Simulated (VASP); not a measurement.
# GaCo (Immm) in VASP: a series of runs

Runs on GaCo. Level: PBE. Tasks: single point.

All numbers are computed with VASP 6.6.1; they aren't measurements. Logs are shortened: lines on timing, memory, paths and dates and some standing lists are left out, and cuts for length are marked.

**1. The cell of the first run**

Symmetry: Immm, No. 71, orthorhombic system. The conventional cell has a = 2.763 Å, b = 5.206 Å, c = 7.311 Å, α = 90.00°, β = 90.00°, γ = 90.00°. Ga (site symmetry mm2) has 6 Co at 2.45 to 2.48 Å and 7 Ga at 2.76 to 3.06 Å within 3.2 Å. Within 3.2 Å of Co (site symmetry m2m) lie 4 Co at 2.44 to 2.77 Å and 6 Ga at 2.45 to 2.48 Å.

**2. Single point, PBE**

INCAR reads:

```
SYSTEM = GaCo
ALGO = Fast ; EDIFF = 1E-6
ENCUT = 520 ; GGA = PE
ISIF = 2 ; ISMEAR = 0
LASPH = .True. ; LCHARG = .False.
LREAL = .False. ; LWAVE = .False.
NBANDS = 54 ; NELM = 100
PREC = Accurate ; SIGMA = 0.2
```

KPOINTS reads:

```
k-points
0
Gamma
  6 6 4
  0 0 0
```

POSCAR reads:

```
GaCo
1.0
   -1.3815469547     -2.6031484754      3.6556442827
   -1.3815469547      2.6031484754      3.6556442827
   -5.5261878188      0.0000000000      0.0000000000
Ga Co
4 4
Direct
    0.7906734076      0.7906734076      0.6046632962
    0.7906734076      0.7906734076      0.1046632962
    0.2093265924      0.2093265924      0.8953367038
    0.2093265924      0.2093265924      0.3953367038
    0.2656157422      0.7343842578      0.7500000000
    0.2656157422      0.7343842578      0.2500000000
    0.7343842578      0.2656157422      0.7500000000
    0.7343842578      0.2656157422      0.2500000000
```

Potentials or basis: VASP PAW PBE potentials, release 64 (Ga_d, Co).

Command:

```console
$ cat potpaw_PBE.64/Ga_d/POTCAR potpaw_PBE.64/Co/POTCAR > POTCAR
$ mpirun -np 1 vasp_std > vasp.out
```

OUTCAR:

```text
SYSTEM = GaCo
   EDIFF = 1E-6
   ENCUT = 520
   GGA = PE
   ISIF = 2
   ISMEAR = 0
   LASPH = .True.
   LREAL = .False.
   NELM = 100
   PREC = Accurate

 ion  position               nearest neighbor table
   1  0.791  0.791  0.605-   7 2.45   5 2.45   5 2.48   7 2.48   6 2.48   8 2.48   2 2.76   2 2.76

   2  0.791  0.791  0.105-   8 2.45   6 2.45   6 2.48   8 2.48   7 2.48   5 2.48   1 2.76   1 2.76

   3  0.209  0.209  0.895-   7 2.45   5 2.45   5 2.48   7 2.48   6 2.48   8 2.48   4 2.76   4 2.76

   4  0.209  0.209  0.395-   8 2.45   6 2.45   6 2.48   8 2.48   7 2.48   5 2.48   3 2.76   3 2.76

   5  0.266  0.734  0.750-   7 2.44   1 2.45   3 2.45   1 2.48   3 2.48   2 2.48   4 2.48   6 2.76
                             6 2.76   7 2.77
   6  0.266  0.734  0.250-   8 2.44   2 2.45   4 2.45   2 2.48   4 2.48   3 2.48   1 2.48   5 2.76
                             5 2.76   8 2.77
   7  0.734  0.266  0.750-   5 2.44   1 2.45   3 2.45   1 2.48   3 2.48   2 2.48   4 2.48   8 2.76
                             8 2.76   5 2.77
   8  0.734  0.266  0.250-   6 2.44   2 2.45   4 2.45   2 2.48   4 2.48   3 2.48   1 2.48   7 2.76
                             7 2.76   6 2.77

  LATTYP: Found a base centered monoclinic cell.
 ALAT       =     7.8159854426
 B/A-ratio  =     0.6661088341
 C/A-ratio  =     0.7070366059
 COS(beta)  =    -0.3535183029

  Lattice vectors:

 A1 = (   1.3815469547,   2.6031484754,  -3.6556442827)
 A2 = (   1.3815469547,  -2.6031484754,  -3.6556442827)
 A3 = (  -5.5261878188,   0.0000000000,   0.0000000000)

Analysis of symmetry for initial positions (statically):
=====================================================================
 Subroutine PRICEL returns following result:

  LATTYP: Found a body centered orthorhombic cell.
 ALAT       =     2.7630939094
 B/A-ratio  =     1.8842272907
 C/A-ratio  =     2.6460514210

  Lattice vectors:

 A1 = (   1.3815469547,   2.6031484754,  -3.6556442827)
 A2 = (  -1.3815469547,  -2.6031484754,  -3.6556442827)
 A3 = (  -1.3815469547,   2.6031484754,   3.6556442827)

   2 primitive cells build up your supercell.

 Routine SETGRP: Setting up the symmetry group for a
 base centered monoclinic supercell.

 Subroutine GETGRP returns: Found  4 space group operations
 (whereof  4 operations were pure point group operations)
 out of a pool of  4 trial point group operations.

The static configuration has the point symmetry C_2h.

Analysis of symmetry for dynamics (positions and initial velocities):
=====================================================================
 Subroutine PRICEL returns following result:

  LATTYP: Found a body centered orthorhombic cell.
 ALAT       =     2.7630939094
 B/A-ratio  =     1.8842272907
 C/A-ratio  =     2.6460514210

  Lattice vectors:

 A1 = (   1.3815469547,   2.6031484754,  -3.6556442827)
 A2 = (  -1.3815469547,  -2.6031484754,  -3.6556442827)
 A3 = (  -1.3815469547,   2.6031484754,   3.6556442827)

   2 primitive cells build up your supercell.

 Routine SETGRP: Setting up the symmetry group for a
 base centered monoclinic supercell.

 Subroutine GETGRP returns: Found  4 space group operations
 (whereof  4 operations were pure point group operations)
 out of a pool of  4 trial point group operations.

The dynamic configuration has the point symmetry C_2h.

 Subroutine INISYM returns: Found  4 space group operations
 (whereof  4 operations are pure point group operations),
 and found     2 'primitive' translations

----------------------------------------------------------------------------------------

                                     Primitive cell

  volume of cell :      52.5882

  direct lattice vectors                    reciprocal lattice vectors
     1.381546955  2.603148475 -3.655644283     0.000000000  0.192075099 -0.136774796
    -1.381546955 -2.603148475 -3.655644283    -0.361913143  0.000000000 -0.136774796
    -1.381546955  2.603148475  3.655644283    -0.361913143  0.192075099  0.000000000

  length of vectors
     4.695613814  4.695613814  4.695613814     0.235796922  0.386895939  0.409724256

  position of ions in fractional coordinates (direct lattice)
     0.209326592  0.209326592  0.000000000
     0.790673408  0.790673408  1.000000000
     0.734384258  0.500000000  0.234384258
     0.265615742  0.500000000  0.765615742

  ion indices of the primitive-cell ions
   primitive index   ion index
                 1           1
                 2           4
                 3           5
                 4           7

----------------------------------------------------------------------------------------

 KPOINTS: k-points

Automatic generation of k-mesh.
 Grid dimensions read from file:
 generate k-points for:    6    6    4

 Generating k-lattice:

  Cartesian coordinates                     Fractional coordinates (reciprocal lattice)
     0.000000000 -0.032012516  0.022795799     0.166666667  0.000000000  0.000000000
     0.000000000  0.032012516  0.022795799     0.000000000  0.166666667  0.000000000
    -0.045239143  0.000000000 -0.017096849     0.000000000  0.000000000  0.250000000

  Length of vectors
     0.039299487  0.039299487  0.048361992

  Shift w.r.t. Gamma in fractional coordinates (k-lattice)
     0.000000000  0.000000000  0.000000000

 Subroutine IBZKPT returns following result:
 ===========================================

 Found     47 irreducible k-points:

 Following reciprocal coordinates:
            Coordinates               Weight
  0.000000  0.000000  0.000000      1.000000
  0.166667  0.000000  0.000000      4.000000
  0.333333 -0.000000  0.000000      4.000000
  0.500000  0.000000  0.000000      2.000000
  0.166667  0.166667  0.000000      2.000000
  0.333333  0.166667  0.000000      4.000000
[... 16 lines left out ...]
 -0.333333  0.166667  0.250000      4.000000
 -0.166667  0.166667  0.250000      4.000000
 [... further k-points ...]
   k-points           NKPTS =     47   k-points in BZ     NKDIM =     47   number of bands    NBANDS=     54
   number of dos      NEDOS =    301   number of ions     NIONS =      8
   total plane-waves  NPLWV =  54432
   dimension x,y,z NGX =    36 NGY =   36 NGZ =   42
   dimension x,y,z NGXF=    72 NGYF=   72 NGZF=   84
   ions per type =               4   4
   NGX,Y,Z   is equivalent  to a cutoff of  12.75, 12.75, 12.63 a.u.
   NGXF,Y,Z  is equivalent  to a cutoff of  25.49, 25.49, 25.27 a.u.
 SYSTEM =  GaCo
   PREC   = accura    normal or accurate (medium, high low for compatibility)
   ISTART =      0    job   : 0-new  1-cont  2-samecut
   ICHARG =      2    charge: 1-file 2-atom 10-const
   ISPIN  =      1    spin polarized calculation?
   LNONCOLLINEAR =      F non collinear calculations
   LSORBIT =      F    spin-orbit coupling
   LASPH  =      T    aspherical Exc in radial PAW
   ENCUT  =  520.0 eV  38.22 Ry    6.18 a.u.   8.73  8.73 10.28*2*pi/ulx,y,z
   NELM   =    100;   NELMIN=  2; NELMDL= -5     # of ELM steps
   EDIFF  = 0.1E-05   stopping-criterion for ELM
   LREAL  =      F    real-space projection
   EDIFFG = 0.1E-04   stopping-criterion for IOM
   NSW    =      0    number of steps for IOM
   IBRION =     -1    ionic relax: 0-MD 1-quasi-New 2-CG
   NFREE  =      0    steps in history (QN), initial steepest desc. (CG)
   ISIF   =      2    stress and relaxation
   ISYM   =      2    0-nonsym 1-usesym 2-fastsym
   POTIM  = 0.5000    time-step for ionic-motion
   TEBEG  =    0.0;   TEEND  =   0.0 temperature during run
   PSTRESS=    0.0 pullay stress
   NELECT =      88.0000    total number of electrons
   NUPDOWN=      -1.0000    fix difference up-down
   EMIN   =  10.00;   EMAX   =-10.00  energy-range for DOS
   EFERMI =   0.00;   METHOD = LEGACY
   ISMEAR =     0;   SIGMA  =   0.20  broadening in eV -4-tet -1-fermi 0-gaus
   EFERMI_NEDOS =   21; number of points for ismear=-14 and -15
   IALGO  =     68    algorithm
   IMIX   =      4    mixing-type and parameters
     AMIX     =   0.40;   BMIX     =  1.00
     AMIX_MAG =   1.60;   BMIX_MAG =  1.00
  volume/ion in A,a.u.               =      13.15        88.72
  Fermi-wavevector in a.u.,A,eV,Ry     =   1.542634  2.915155 32.378050  2.379720
  Thomas-Fermi vector in A             =   2.648411
   LORBIT       =      0    0 simple, 1 ext, 2 COOP (PROOUT), +10 PAW based schemes
   GGA     = PE    functional components
   LHFCALC =     F    Hartree Fock is set to
   AEXX    =    0.0000 exact exchange contribution
   IVDW    =     0    specifies the selected vdW correction
   LEPSILON=     F    determine dielectric tensor
   LRPA    =     F    only Hartree local field effects (RPA)
 non-spin polarized calculation
 RMM-DIIS sequential band-by-band and
 Gauss-broadening in eV      SIGMA  =   0.20
  energy-cutoff  :      520.00
  volume of cell :      105.18
 maximum number of plane-waves:      2873
   NGX = 17   NGY = 17   NGZ = 21

 number of electron      87.9999974 magnetization

 Free energy of the ion-electron system (eV)
  ---------------------------------------------------
  ext. energy  EPLUGINS =         0.00000000
  ---------------------------------------------------
  free energy    TOTEN  =       -39.76225276 eV

  energy without entropy =      -39.57923691  energy(sigma->0) =      -39.67074484

 E-fermi :   8.0844     XC(G=0): -12.5716

 val. band max:        8.0682139133   @ k =   0.5000   0.1667   0.2500
 cond. band min:       8.0848382380   @ k =   0.0000   0.0000   0.2500
 fundamental gap:      0.0166243247
 Fermi energy:         8.0843517881

 k-point     1 :       0.0000    0.0000    0.0000
  band No.  band energies     occupation
      1      -6.6119      2.00000
      2      -6.5495      2.00000
      3      -6.5216      2.00000
      4      -6.5040      2.00000
      5      -6.4813      2.00000
      6      -6.4685      2.00000
[... 46 lines left out ...]
     53      12.4546      0.00000
     54      12.8873      0.00000

 k-point     2 :       0.1667    0.0000    0.0000
  band No.  band energies     occupation
      1      -6.6083      2.00000
      2      -6.5545      2.00000
      3      -6.5385      2.00000
      4      -6.5199      2.00000
      5      -6.4794      2.00000
      6      -6.4754      2.00000
[... 46 lines left out ...]
     53      12.8813      0.00000
     54      13.6328      0.00000

 k-point     3 :       0.3333   -0.0000    0.0000
  band No.  band energies     occupation
      1      -6.5988      2.00000
      2      -6.5652      2.00000
      3      -6.5585      2.00000
      4      -6.5441      2.00000
      5      -6.4776      2.00000
      6      -6.4688      2.00000
[... 46 lines left out ...]
     53      14.0779      0.00000
     54      14.7047      0.00000
[... 1084 lines left out ...]
 k-point    23 :      -0.3333    0.1667    0.2500
  band No.  band energies     occupation
      1      -6.5380      2.00000
      2      -6.5373      2.00000
      3      -6.5294      2.00000
      4      -6.5189      2.00000
      5      -6.4551      2.00000
      6      -6.4503      2.00000
[... 46 lines left out ...]
     53      13.5315      0.00000
     54      15.1634      0.00000

 k-point    24 :      -0.1667    0.1667    0.2500
  band No.  band energies     occupation
      1      -6.5361      2.00000
      2      -6.5359      2.00000
      3      -6.5195      2.00000
      4      -6.5143      2.00000
      5      -6.4719      2.00000
      6      -6.4478      2.00000
[... 46 lines left out ...]
     53      13.2242      0.00000
     54      13.8799      0.00000

 [... further k-points ...]

------------------------ aborting loop because EDIFF is reached ----------------------------------------

  FORCE on cell =-STRESS in cart. coord.  units (eV):
  Direction    XX          YY          ZZ          XY          YZ          ZX
  --------------------------------------------------------------------------------------
  -------------------------------------------------------------------------------------
  Total        0.2926164      0.0697022      0.3105208      0.0000000      0.0000000      0.1741794
  in kB        4.4574931      1.0617902      4.7302359      0.0000000      0.0000000      2.6533152
  external PRESSURE =       3.4165064 kB  Pullay stress =       0.0000000 kB

 VOLUME and BASIS-vectors are now :
 -----------------------------------------------------------------------------
  energy-cutoff  :      520.00
  volume of cell :      105.18
      direct lattice vectors                 reciprocal lattice vectors
    -1.381546955 -2.603148475  3.655644283     0.000000000 -0.192075099  0.136774796
    -1.381546955  2.603148475  3.655644283     0.000000000  0.192075099  0.136774796
    -5.526187819  0.000000000  0.000000000    -0.180956571  0.000000000 -0.068387398

 POSITION                                       TOTAL-FORCE (eV/Angst)
 -----------------------------------------------------------------------------------
     -5.52619      0.00000      5.78084         0.001540     -0.000000     -0.013366
     -2.76309      0.00000      5.78084         0.001540     -0.000000     -0.013366
     -5.52619      0.00000      1.53045        -0.001540     -0.000000      0.013366
     -2.76309      0.00000      1.53045        -0.001540     -0.000000      0.013366
     -5.52619      1.22027      3.65564         0.000000     -0.027678      0.000000
     -2.76309      1.22027      3.65564         0.000000     -0.027678      0.000000
     -5.52619     -1.22027      3.65564         0.000000      0.027678      0.000000
     -2.76309     -1.22027      3.65564         0.000000      0.027678      0.000000
 -----------------------------------------------------------------------------------
    total drift:                               -0.000000      0.000000      0.000000

  FREE ENERGIE OF THE ION-ELECTRON SYSTEM (eV)
  ---------------------------------------------------
  free  energy   TOTEN  =       -39.7622527642 eV

  energy  without entropy=      -39.5792369120  energy(sigma->0) =      -39.67074484
```

It took 3 min on 1 thread of Intel Xeon 6975P-C (Granite Rapids), shared host; peak memory 0.35 GiB.

Results:

```
Free energy            : -39.7623 eV
Pressure               : 0.3 GPa
Largest force          : 0.028 eV/Å
Band gap on the k mesh : zero (bands 44 and 45 overlap by 0.63 eV)
```

Forces in eV/Å, atoms in the order of the input:
```
Ga   0.002  0.000 -0.013
Ga   0.002  0.000 -0.013
Ga  -0.002  0.000  0.013
Ga  -0.002  0.000  0.013
Co   0.000 -0.028  0.000
Co   0.000 -0.028  0.000
Co   0.000  0.028  0.000
Co   0.000  0.028  0.000
```

Stress tensor (GPa, compression positive):
```
0.45 0.00 0.27
0.00 0.11 0.00
0.27 0.00 0.47
```

Levels at points of the mesh, in eV from the Fermi level:
```tsv
k point	band 41	band 42	band 43	band 44	band 45	band 46	band 47	band 48
(0.00, 0.00, 0.00)	-0.28	-0.27	-0.21	0.09	0.27	0.51	0.60	1.04
(0.50, 0.00, 0.00)	-0.42	-0.31	0.22	0.40	0.60	0.80	0.80	1.05
(0.50, 0.50, 0.00)	-0.32	-0.32	-0.28	0.10	0.51	0.60	1.04	1.18
(0.00, 0.00, 0.50)	-0.16	-0.16	0.14	0.14	0.68	0.68	0.79	0.79
(0.50, 0.00, 0.50)	-0.77	-0.77	-0.45	-0.45	0.21	0.21	2.79	2.79
(0.50, 0.50, 0.50)	-0.70	-0.70	-0.41	-0.41	-0.16	-0.16	1.27	1.27
```

Caveat: the run has no spin polarisation. Spin polarisation is off, so any magnetic state and its effect on volume and gap are missing.

**3. Single point, PBE, collinear spin, ferromagnetic start**

This run uses another cell than the first one: it holds 4 atoms, not 8.

INCAR reads:

```
SYSTEM = GaCo
PREC = Accurate ; ENCUT = 520
EDIFF = 1E-7 ; ISMEAR = 0
SIGMA = 0.1 ; LREAL = .False.
LASPH = .True. ; NELM = 150
ALGO = Normal ; ISIF = 2
LWAVE = .False. ; LCHARG = .False.
ISPIN = 2 ; MAGMOM = 0 0 -3 -3
LORBIT = 11 ; LMAXMIX = 4
GGA = PE ; NBANDS = 34
```

KPOINTS reads:

```
regular mesh
0
Gamma
  6 6 6
  0 0 0
```

POSCAR reads:

```
GaCo
1.0
   -1.3882505732      2.6106852759      3.6322051166
    1.3882505732     -2.6106852759      3.6322051166
    1.3882505732      2.6106852759     -3.6322051166
Ga Co
2 2
Direct
    0.7905452036      0.7905452036      0.0000000000
    0.2094547964      0.2094547964      0.0000000000
    0.7359362777      0.5000000000      0.2359362777
    0.2640637223      0.5000000000      0.7640637223
```

Potentials or basis: VASP PAW PBE potentials, release 64 (Ga_d, Co).

Command:

```console
$ cat potpaw_PBE.64/Ga_d/POTCAR potpaw_PBE.64/Co/POTCAR > POTCAR
$ mpirun -np 1 vasp_std > vasp.out
```

It took 98 s on 1 thread of Intel Xeon 6975P-C (Granite Rapids), shared host; peak memory 0.32 GiB.

The run converged. Its results:

```yaml
Free_energy: -19.8670 eV
Pressure: 0.5 GPa
Largest_force: 0.057 eV/Å
Net_moment: -0.56 μB per cell
Site_moments: Ga +0.02; Co -0.31 μB
Valence_electrons_inside_the_program's_atomic_spheres: Ga 11.75; Co 8.29
```

Forces in eV/Å, atoms in the order of the input:
```
Ga   0.000  0.000 -0.057
Ga   0.000  0.000  0.057
Co   0.000 -0.042  0.000
Co   0.000  0.042  0.000
```

Stress tensor (GPa, compression positive):
```
 0.22  0.00  0.00
 0.00 -0.21  0.00
 0.00  0.00  1.35
```

Levels at points of the mesh, in eV from the Fermi level:
Spin up:
```
           k point  band 18  band 19  band 20  band 21  band 22  band 23  band 24  band 25  band 26  band 27
(0.00, 0.00, 0.00)    -0.74    -0.67    -0.45    -0.19    -0.14     0.32     0.39     1.87     3.05     5.46
(0.50, 0.00, 0.00)    -1.45    -0.39    -0.38    -0.27    -0.14     0.34     0.88     3.45     4.89     9.83
(0.00, 0.50, 0.00)    -0.60    -0.58    -0.39    -0.20     0.57     0.63     1.09     1.15     3.89     4.38
(0.50, 0.50, 0.00)    -1.35    -1.14    -1.11     0.47     0.71     0.89     1.12     1.87     1.92     7.04
(0.50, 0.50, 0.50)    -1.04    -0.62    -0.52    -0.34    -0.25     0.32     1.32     7.19     7.33     7.66
```
Spin down:
```tsv
k point	band 19	band 20	band 21	band 22	band 23	band 24	band 25	band 26	band 27	band 28
(0.00, 0.00, 0.00)	-0.90	-0.66	-0.44	-0.40	-0.28	0.39	1.70	2.94	5.36	10.51
(0.50, 0.00, 0.00)	-0.86	-0.75	-0.60	-0.57	0.16	0.71	3.41	4.84	9.79	9.89
(0.00, 0.50, 0.00)	-0.82	-0.47	-0.40	0.41	0.49	0.88	1.05	3.75	4.28	4.76
(0.50, 0.50, 0.00)	-1.31	-1.31	0.26	0.36	0.72	0.95	1.69	1.78	7.02	7.74
(0.50, 0.50, 0.50)	-1.17	-0.77	-0.57	-0.49	-0.28	1.11	7.18	7.32	7.65	8.02
```

Caveat: the k points lie up to 0.40 Å⁻¹ apart.
